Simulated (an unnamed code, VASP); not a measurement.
## CaO in VASP and in the unnamed code

```
CELL_PARAMETERS angstrom
0.00000 2.40650 2.40650
2.40650 0.00000 2.40650
2.40650 2.40650 0.00000
ATOMIC_POSITIONS crystal
Ca 0.00000 0.00000 0.00000
O 0.50000 0.50000 0.50000
```

Alike in both runs: task single point; functional PBE; dispersion D3(BJ); k mesh 6 × 6 × 6; occupations gaussian, width 0.1 eV; no spin polarisation.

|  | VASP | unnamed code |
| --- | --- | --- |
| version | VASP 6.6.1 | unnamed code |
| potentials or method | VASP PAW PBE potentials, release 64 (Ca_sv, O) | scalar-relativistic, plane waves, PAW |
| plane-wave cutoff (eV) | 600 | 420 |
| valence electrons in the cell | 16 | 16 |

The unnamed code gave:

```
gap on the k mesh at the Fermi level (eV) : 3.66
least direct gap on the mesh (eV)         : 4.03
pressure (GPa)                            : -2.0
```

Question: What did VASP give for the same quantities?

Answer: gap on the k mesh at the Fermi level (eV): 3.64; least direct gap on the mesh (eV): 4.01; pressure (GPa): -1.6.

Run times:

- unnamed code: 1.7 s of wall time on 1 thread of an Intel Xeon at 2.5 GHz (Skylake/Cascade Lake), started by `dft run input.yaml --threads 1 --pin off --max-ram 3072MiB --backend cpu --events-out ev --progress --plain --runs-dir out`.

Each run was timed once on a host shared with other jobs, which can slow it. A run may also have computed things that aren't shown. The unnamed code was a development build. These times show the scale of the cost.
